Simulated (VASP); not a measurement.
Write the native input for VASP 6.6.1 that does the following.

```
Task                   : single point
Functional             : PBE
Potentials or basis    : VASP PAW PBE potentials, release 64 (Ti_sv, B)
Cutoff                 : 520 eV
k mesh                 : 6 × 6 × 6
Occupations            : gaussian, width 0.1 eV
Spin                   : no spin polarisation
Dipole correction      : no
Further INCAR settings : ALGO = Normal; EDIFF = 1e-07; NBANDS = 29
```

The structure of Ti3B2 lies in POSCAR:

```
Ti3B2
1.0
    1.5736543521      0.9085497638      7.8290416118
   -1.5736543521      0.9085497638      7.8290416118
    0.0000000000     -1.8170995276      7.8290416118
Ti B
3 2
Direct
    0.0000000000      0.0000000000      0.0000000000
    0.2230728504      0.2230728504      0.2230728504
    0.7769271496      0.7769271496      0.7769271496
    0.3910957447      0.3910957447      0.3910957447
    0.6089042553      0.6089042553      0.6089042553
```

These files were run (other wordings do the same):

INCAR

```
ALGO = Normal
EDIFF = 1E-7
ENCUT = 520
GGA = PE
ISIF = 2
ISMEAR = 0
LASPH = T
LCHARG = F
LREAL = F
LWAVE = F
NBANDS = 29
NELM = 60
PREC = Accurate
SIGMA = 0.1
```

KPOINTS

```
k-points
0
Gamma
  6 6 6
```

Potentials or basis: VASP PAW PBE potentials, release 64 (Ti_sv, B).

Command:

```sh
$ cat potpaw_PBE.64/Ti_sv/POTCAR potpaw_PBE.64/B/POTCAR > POTCAR
$ mpirun -np 1 vasp_std > vasp.out
```

Results of the run:

```json
{
  "Pressure": "0.0 GPa",
  "Largest force": "0.011 eV/Å",
  "Band gap on the k mesh": "zero (bands 21 and 22 overlap by 0.28 eV)"
}
```

Caveat: the k points lie up to 0.39 Å⁻¹ apart.

Run time: 2.5 min on 1 thread of Intel(R) Xeon(R) 6975P-C (Granite Rapids), with other jobs on the host, peak memory 0.48 GiB.
